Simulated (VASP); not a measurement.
A run of VASP 6.6.1:

File POSCAR:

```
Ca3Mg5S8
1.0
   10.7316000000      0.0000000000      0.0000000000
    0.0000000000     10.7316000000      0.0000000000
    0.0000000000      0.0000000000     10.7316000000
S Mg Ca
32 20 12
Direct
    0.2514300000      0.0000020000      0.9993190000
    0.2497390000      0.0075980000      0.5011170000
    0.2577820000      0.4995220000      0.9993050000
    0.2431440000      0.4922250000      0.5007370000
    0.7491280000      0.9900530000      0.9984140000
    0.7506340000      0.9914250000      0.5024060000
    0.7426910000      0.5090410000      0.9913500000
    0.7572890000      0.5076930000      0.5087810000
    0.0093440000      0.2421650000      0.0095750000
    0.0086150000      0.2575790000      0.4903030000
    0.0005660000      0.7576790000      0.0020160000
    0.9925030000      0.7419010000      0.4977990000
    0.4907360000      0.2494280000      0.0100240000
    0.4919940000      0.2502940000      0.4903910000
    0.4993190000      0.7500090000      0.0020510000
    0.5076100000      0.7492360000      0.4976090000
    0.9997570000      0.9982020000      0.2410440000
    0.9989030000      0.9898080000      0.7589300000
    0.9996390000      0.5017430000      0.2565510000
    0.9915230000      0.5093260000      0.7434720000
    0.5008450000      0.9982580000      0.2394960000
    0.5013760000      0.9896910000      0.7601880000
    0.5008380000      0.5016260000      0.2413540000
    0.5085770000      0.5091440000      0.7581190000
    0.2502160000      0.2385250000      0.2493240000
    0.2501900000      0.2397890000      0.7513160000
    0.2502550000      0.7602540000      0.2411720000
    0.2499490000      0.7593020000      0.7588760000
    0.7504430000      0.2398030000      0.2501540000
    0.7501430000      0.2456660000      0.7503240000
    0.7499640000      0.7600370000      0.2487490000
    0.7499160000      0.7528560000      0.7510960000
    0.0019360000      0.9967280000      0.0011040000
    0.9991000000      0.5016040000      0.4992650000
    0.4985730000      0.9953530000      0.0010430000
    0.4995880000      0.5041240000      0.0007300000
    0.2514050000      0.2442650000      0.0031330000
    0.2492720000      0.2477800000      0.4962480000
    0.2516220000      0.7551180000      0.0003150000
    0.7484280000      0.7524370000      0.9989570000
    0.7509300000      0.7506750000      0.5016910000
    0.2501120000      0.0000510000      0.2440780000
    0.2501520000      0.9984390000      0.7553260000
    0.7500770000      0.9975380000      0.2452920000
    0.7500990000      0.9944530000      0.7532740000
    0.7501240000      0.5091010000      0.7502390000
    0.0032230000      0.2452070000      0.2497610000
    0.9982140000      0.7531500000      0.2477870000
    0.9964770000      0.7512850000      0.7528140000
    0.4968680000      0.2449880000      0.2477130000
    0.5018770000      0.7528750000      0.2454190000
    0.5036140000      0.7511520000      0.7563080000
    0.0000650000      0.9977460000      0.4982610000
    0.0005290000      0.5031600000      0.0005220000
    0.5002640000      0.9983390000      0.4981700000
    0.5013760000      0.5010280000      0.4995140000
    0.2490440000      0.7516190000      0.4998940000
    0.7485020000      0.2463120000      0.0012300000
    0.7514550000      0.2491840000      0.4993160000
    0.2503150000      0.4982190000      0.2486530000
    0.2502010000      0.5015220000      0.7512090000
    0.7501670000      0.5033440000      0.2499140000
    0.0010030000      0.2476610000      0.7503790000
    0.4993010000      0.2477470000      0.7534430000
```

File INCAR.step1:

```
  PREC = Accurate
  ENCUT = 520
  EDIFF = 1E-5
  ISMEAR = -1
  SIGMA = 0.05
  LREAL = Auto
  LASPH = T
  NELM = 60
  ALGO = Normal
  ISIF = 2
  LWAVE = T
  LCHARG = F
  NBANDS = 214
  GGA = PE
  LUSENCCL = F
```

INCAR.step2

```
  PREC = Accurate
  ENCUT = 520
  EDIFF = 1E-6
  ISMEAR = -1
  SIGMA = 0.05
  LREAL = Auto
  LASPH = T
  NELM = 60
  ALGO = Normal
  ISIF = 2
  LWAVE = F
  LCHARG = F
  GGA = PE
  LHFCALC = T
  HFSCREEN = 0.2079
  PRECFOCK = Fast
  NBANDS = 214
  ISTART = 1
  LUSENCCL = F
```

The input KPOINTS:

```
regular mesh
0
Gamma
  1 1 1
```

Potentials or basis: VASP PAW PBE potentials, release 64 (S, Mg, Ca_sv).

Run with:

```console
$ cat potpaw_PBE.64/S/POTCAR potpaw_PBE.64/Mg/POTCAR potpaw_PBE.64/Ca_sv/POTCAR > POTCAR
$ cp INCAR.step1 INCAR
$ mpirun -np 1 vasp_gam > vasp.out
$ cp INCAR.step2 INCAR
$ mpirun -np 1 vasp_gam > vasp.out
```

Hardware: 1 × NVIDIA H100 80GB with 1 thread of Intel Xeon 8481C, on a shared host.

Q: How long does it take, and how much memory?

A: Run time: 6.7 min on 1 × NVIDIA H100 80GB with 1 thread of Intel Xeon 8481C (shared host), peak memory 1.6 GiB. Counts: k points 1.
